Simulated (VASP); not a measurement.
# LiTaO3 (R3c) in VASP: further runs, part 2 of 2

VASP 6.6.1. The steps go on from the part before.

### 3 Single point, PBE

INCAR

```
SYSTEM = LiTaO3
PREC     = Accurate       ! precision mode
ENCUT    = 750            ! plane-wave cutoff, eV
EDIFF    = 1E-6           ! SCF threshold, eV
ISMEAR   = 0              ! smearing method
SIGMA    = 0.1            ! smearing width, eV
LREAL    = .False.        ! projectors in reciprocal space
LASPH    = .True.         ! aspherical terms in the spheres
NELM     = 120            ! most SCF steps
ALGO     = Normal         ! electronic algorithm
ISIF     = 2              ! what is computed and relaxed
LWAVE    = .False.        ! write WAVECAR
LCHARG   = .False.        ! write CHGCAR
GGA      = PE             ! functional
NBANDS   = 43             ! bands
GGA_COMPAT= .False.
```

KPOINTS

```
Automatic mesh
0
Gamma
  6 6 6
  0 0 0
```

POSCAR

```
LiTaO3
1.0
    2.5669784500      1.4820456500      4.6054339400
   -2.5669784500      1.4820456500      4.6054339400
    0.0000000000     -2.9640913000      4.6054339400
Li Ta O
2 2 6
Direct
    0.7167742300      0.7167742300      0.7167742300
    0.2167742300      0.2167742300      0.2167742300
    0.0005353500      0.0005353500      0.0005353500
    0.5005353700      0.5005353700      0.5005353700
    0.7755373700      0.3856811500      0.1332729200
    0.8856811500      0.2755373700      0.6332728900
    0.6332728900      0.8856811500      0.2755373700
    0.2755373700      0.6332728900      0.8856811500
    0.3856811500      0.1332729200      0.7755373700
    0.1332729200      0.7755373700      0.3856811500
```

Potentials or basis: VASP PAW PBE potentials, release 64 (Li_sv, Ta_pv, O).

Run with:

```console
$ cat potpaw_PBE.64/Li_sv/POTCAR potpaw_PBE.64/Ta_pv/POTCAR potpaw_PBE.64/O/POTCAR > POTCAR
$ mpirun -np 1 vasp_std > vasp.out
```

OUTCAR:

```text
SYSTEM = LiTaO3
   PREC = Accurate
   ENCUT = 750
   EDIFF = 1E-6
   ISMEAR = 0
   LREAL = .False.
   LASPH = .True.
   NELM = 120
   ISIF = 2
   GGA = PE

 ion  position               nearest neighbor table
   1  0.717  0.717  0.717-  10 2.03   5 2.03   9 2.03   7 2.27   8 2.27   6 2.27   4 2.99   3 3.04
                             3 3.04   3 3.04
   2  0.217  0.217  0.217-   8 2.03   6 2.03   7 2.03   9 2.27  10 2.27   5 2.27   3 2.99   4 3.04
                             4 3.04   4 3.04
   3  0.001  0.001  0.001-   7 1.92   6 1.92   8 1.92   9 2.07  10 2.07   5 2.07   2 2.99   1 3.04
                             1 3.04   1 3.04
   4  0.501  0.501  0.501-   9 1.92   5 1.92  10 1.92   7 2.07   8 2.07   6 2.07   1 2.99   2 3.04
                             2 3.04   2 3.04
   5  0.776  0.386  0.133-   4 1.92   1 2.03   3 2.07   2 2.27
   6  0.886  0.276  0.633-   3 1.92   2 2.03   4 2.07   1 2.27
   7  0.633  0.886  0.276-   3 1.92   2 2.03   4 2.07   1 2.27
   8  0.276  0.633  0.886-   3 1.92   2 2.03   4 2.07   1 2.27
   9  0.386  0.133  0.776-   4 1.92   1 2.03   3 2.07   2 2.27
  10  0.133  0.776  0.386-   4 1.92   1 2.03   3 2.07   2 2.27

  LATTYP: Found a trigonal (rhomboedric) cell.
 ALAT       =     5.4768475830
 COS(alpha) =     0.5606474704

  Lattice vectors:

 A1 = (   2.5669784500,   1.4820456500,   4.6054339400)
 A2 = (  -2.5669784500,   1.4820456500,   4.6054339400)
 A3 = (   0.0000000000,  -2.9640913000,   4.6054339400)

Analysis of symmetry for initial positions (statically):
=====================================================================
 Subroutine PRICEL returns:
 Original cell was already a primitive cell.

 Routine SETGRP: Setting up the symmetry group for a
 trigonal (rhombohedral) supercell.

 Subroutine GETGRP returns: Found  6 space group operations
 (whereof  3 operations were pure point group operations)
 out of a pool of 12 trial point group operations.

The static configuration has the point symmetry C_3 .
 The point group associated with its full space group is C_3v.

Analysis of symmetry for dynamics (positions and initial velocities):
=====================================================================
 Subroutine PRICEL returns:
 Original cell was already a primitive cell.

 Routine SETGRP: Setting up the symmetry group for a
 trigonal (rhombohedral) supercell.

 Subroutine GETGRP returns: Found  6 space group operations
 (whereof  3 operations were pure point group operations)
 out of a pool of 12 trial point group operations.

The dynamic configuration has the point symmetry C_3 .
 The point group associated with its full space group is C_3v.

 Subroutine INISYM returns: Found  6 space group operations
 (whereof  3 operations are pure point group operations),
 and found     1 'primitive' translations

----------------------------------------------------------------------------------------

                                     Primitive cell

  volume of cell :     105.1249

  direct lattice vectors                    reciprocal lattice vectors
     2.566978450  1.482045650  4.605433940     0.194781534  0.112457175  0.072378268
    -2.566978450  1.482045650  4.605433940    -0.194781534  0.112457175  0.072378268
     0.000000000 -2.964091300  4.605433940     0.000000000 -0.224914350  0.072378268

  length of vectors
     5.476847583  5.476847583  5.476847543     0.236273307  0.236273307  0.236273313

[... 76 lines left out ...]
 -0.333333  0.500000  0.166667     12.000000
 [... further k-points ...]
   k-points           NKPTS =     32   k-points in BZ     NKDIM =     32   number of bands    NBANDS=     43
   number of dos      NEDOS =    301   number of ions     NIONS =     10
   total plane-waves  NPLWV = 125000
   dimension x,y,z NGX =    50 NGY =   50 NGZ =   50
   dimension x,y,z NGXF=   100 NGYF=  100 NGZF=  100
   ions per type =               2   2   6
   NGX,Y,Z   is equivalent  to a cutoff of  15.18, 15.18, 15.18 a.u.
   NGXF,Y,Z  is equivalent  to a cutoff of  30.35, 30.35, 30.35 a.u.
 SYSTEM =  LiTaO3
   PREC   = accura    normal or accurate (medium, high low for compatibility)
   ISTART =      0    job   : 0-new  1-cont  2-samecut
   ICHARG =      2    charge: 1-file 2-atom 10-const
   ISPIN  =      1    spin polarized calculation?
   LNONCOLLINEAR =      F non collinear calculations
   LSORBIT =      F    spin-orbit coupling
   LASPH  =      T    aspherical Exc in radial PAW
   ENCUT  =  750.0 eV  55.12 Ry    7.42 a.u.  12.23 12.23 12.23*2*pi/ulx,y,z
   NELM   =    120;   NELMIN=  2; NELMDL= -5     # of ELM steps
   EDIFF  = 0.1E-05   stopping-criterion for ELM
   LREAL  =      F    real-space projection
   EDIFFG = 0.1E-04   stopping-criterion for IOM
   NSW    =      0    number of steps for IOM
   IBRION =     -1    ionic relax: 0-MD 1-quasi-New 2-CG
   NFREE  =      0    steps in history (QN), initial steepest desc. (CG)
   ISIF   =      2    stress and relaxation
   ISYM   =      2    0-nonsym 1-usesym 2-fastsym
   POTIM  = 0.5000    time-step for ionic-motion
   TEBEG  =    0.0;   TEEND  =   0.0 temperature during run
   PSTRESS=    0.0 pullay stress
   NELECT =      64.0000    total number of electrons
   NUPDOWN=      -1.0000    fix difference up-down
   EMIN   =  10.00;   EMAX   =-10.00  energy-range for DOS
   EFERMI =   0.00;   METHOD = LEGACY
   ISMEAR =     0;   SIGMA  =   0.10  broadening in eV -4-tet -1-fermi 0-gaus
   EFERMI_NEDOS =   21; number of points for ismear=-14 and -15
   IALGO  =     38    algorithm
   IMIX   =      4    mixing-type and parameters
     AMIX     =   0.40;   BMIX     =  1.00
     AMIX_MAG =   1.60;   BMIX_MAG =  1.00
  volume/ion in A,a.u.               =      10.51        70.94
  Fermi-wavevector in a.u.,A,eV,Ry     =   1.387500  2.621995 26.193336  1.925156
  Thomas-Fermi vector in A             =   2.511715
   LORBIT       =      0    0 simple, 1 ext, 2 COOP (PROOUT), +10 PAW based schemes
   GGA     = PE    functional components
   LHFCALC =     F    Hartree Fock is set to
   AEXX    =    0.0000 exact exchange contribution
   IVDW    =     0    specifies the selected vdW correction
   LEPSILON=     F    determine dielectric tensor
   LRPA    =     F    only Hartree local field effects (RPA)
 non-spin polarized calculation
 Gauss-broadening in eV      SIGMA  =   0.10
  energy-cutoff  :      750.00
  volume of cell :      105.12
 maximum number of plane-waves:      4932
 NGX is ok and might be reduce to    50
   NGX = 25   NGY = 25   NGZ = 25

 number of electron      64.0000007 magnetization

 Free energy of the ion-electron system (eV)
  ---------------------------------------------------
  ext. energy  EPLUGINS =         0.00000000
  ---------------------------------------------------
  free energy    TOTEN  =       -84.37462397 eV

  energy without entropy =      -84.37462397  energy(sigma->0) =      -84.37462397

 E-fermi :   2.2849     XC(G=0): -10.8976

 val. band max:        1.7853949594   @ k =   0.1667   0.1667   0.1667
 cond. band min:       5.6478719789   @ k =   0.0000   0.0000   0.0000
 fundamental gap:      3.8624770194
 Fermi energy:         2.2849423016

 k-point     1 :       0.0000    0.0000    0.0000
  band No.  band energies     occupation
      1     -40.7922      2.00000
      2     -40.7893      2.00000
      3     -31.8984      2.00000
      4     -31.8984      2.00000
      5     -31.8699      2.00000
      6     -31.7853      2.00000
[... 1093 lines left out ...]
     42      12.0243      0.00000
     43      12.6286      0.00000

 [... further k-points ...]
[... 5 lines left out ...]
  --------------------------------------------------------------------------------------
  -------------------------------------------------------------------------------------
  Total        3.4087343      3.4087341      3.2548035      0.0000000     -0.0000000      0.0000000
  in kB       51.9515038     51.9515004     49.6054900      0.0000000     -0.0000000      0.0000000
  external PRESSURE =      51.1694981 kB  Pullay stress =       0.0000000 kB

 VOLUME and BASIS-vectors are now :
 -----------------------------------------------------------------------------
  energy-cutoff  :      750.00
  volume of cell :      105.12
      direct lattice vectors                 reciprocal lattice vectors
     2.566978450  1.482045650  4.605433940     0.194781534  0.112457175  0.072378268
    -2.566978450  1.482045650  4.605433940    -0.194781534  0.112457175  0.072378268
     0.000000000 -2.964091300  4.605433940     0.000000000 -0.224914350  0.072378268

 POSITION                                       TOTAL-FORCE (eV/Angst)
 -----------------------------------------------------------------------------------
      0.00000      0.00000      9.90317        -0.000000      0.000000      0.023453
      0.00000      0.00000      2.99502        -0.000000      0.000000      0.023453
      0.00000      0.00000      0.00740        -0.000000      0.000000      0.113116
      0.00000      0.00000      6.91555        -0.000000      0.000000      0.113116
      1.00075      1.32595      5.96169         0.011488      0.144737     -0.045523
      1.56623     -0.15610      8.26441        -0.011488      0.144737     -0.045523
     -0.64793      1.43444      8.26441        -0.119601     -0.082317     -0.045523
     -0.91830     -1.27834      8.26441         0.131090     -0.062419     -0.045523
      0.64793     -1.52965      5.96169         0.119601     -0.082317     -0.045523
     -1.64868      0.20370      5.96169        -0.131090     -0.062419     -0.045523
 -----------------------------------------------------------------------------------
    total drift:                               -0.000000     -0.000001     -0.000072

  FREE ENERGIE OF THE ION-ELECTRON SYSTEM (eV)
  ---------------------------------------------------
  free  energy   TOTEN  =       -84.3746239651 eV

  energy  without entropy=      -84.3746239651  energy(sigma->0) =      -84.37462397
```

It used 220 s of CPU time on 1 thread of Intel(R) Xeon(R) 6975P-C (Granite Rapids), with other jobs on the host.

What came out:

```
Free energy            : -84.3746 eV
Pressure               : 5.1 GPa
Largest force          : 0.152 eV/Å
Band gap on the k mesh : 3.86 eV (least direct gap 3.88 eV)
```

Forces on the atoms (eV/Å):
```
Li   0.000  0.000  0.023
Li   0.000  0.000  0.023
Ta   0.000  0.000  0.113
Ta   0.000  0.000  0.113
O    0.011  0.145 -0.046
O   -0.011  0.145 -0.046
O   -0.120 -0.082 -0.046
O    0.131 -0.062 -0.046
O    0.120 -0.082 -0.046
O   -0.131 -0.062 -0.046
```

Levels at points of the mesh, in eV from the valence-band top:
```tsv
k point	band 30	band 31	band 32	band 33	band 34	band 35
(0.00, 0.00, 0.00)	-0.36	-0.02	-0.02	3.86	3.86	4.20
(0.50, 0.00, 0.00)	-0.34	-0.24	-0.24	4.61	4.61	5.30
(0.50, 0.50, 0.00)	-0.56	-0.43	-0.27	3.91	4.50	5.09
(0.50, 0.50, 0.50)	-0.29	-0.29	-0.29	5.22	5.22	5.49
```

Caveat: the cell stands under pressure; spin-orbit coupling is left out, which moves the levels of the heavy elements.
